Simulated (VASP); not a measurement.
Ga16CuN16 (a cell with a defect), 33 atoms in the cell. The cell holds a defect, 33 atoms: a = 6.437 Å, b = 6.437 Å, c = 10.487 Å, α = 90.00°, β = 90.00°, γ = 120.00°. 

| Quantity | Value |
| --- | --- |
| Program | VASP 6.6.1 |
| Task | single point |
| Functional | PBE |
| Potentials or basis | VASP PAW PBE potentials, release 64 (Ga_d, N, Cu) |
| Cutoff | 520 eV |
| k mesh | 1 × 1 × 1, shifted |
| Occupations | gaussian, width 0.01 eV |
| Spin | no spin polarisation |
| Dipole correction | no |
| Charge | -1 |
| Further INCAR settings | LREAL = Auto; ALGO = Normal; EDIFF = 1e-06; NBANDS = 172; NELECT = 300.0 |

Potentials or basis: VASP PAW PBE potentials, release 64 (Ga_d, N, Cu).

Command:

```sh
$ cat potpaw_PBE.64/Ga_d/POTCAR potpaw_PBE.64/N/POTCAR potpaw_PBE.64/Cu/POTCAR > POTCAR
$ mpirun -np 1 vasp_std > vasp.out
```

Hardware: 1 thread of Intel(R) Xeon(R) Platinum 8488C (Sapphire Rapids), with other jobs on the host.

**Question.** How long does it take, and how much memory?

**Answer.** Wall time 17 min on 1 thread of Intel(R) Xeon(R) Platinum 8488C (Sapphire Rapids), on a shared host, peak memory 0.59 GiB. Counts: scf iterations 21, k points 6.
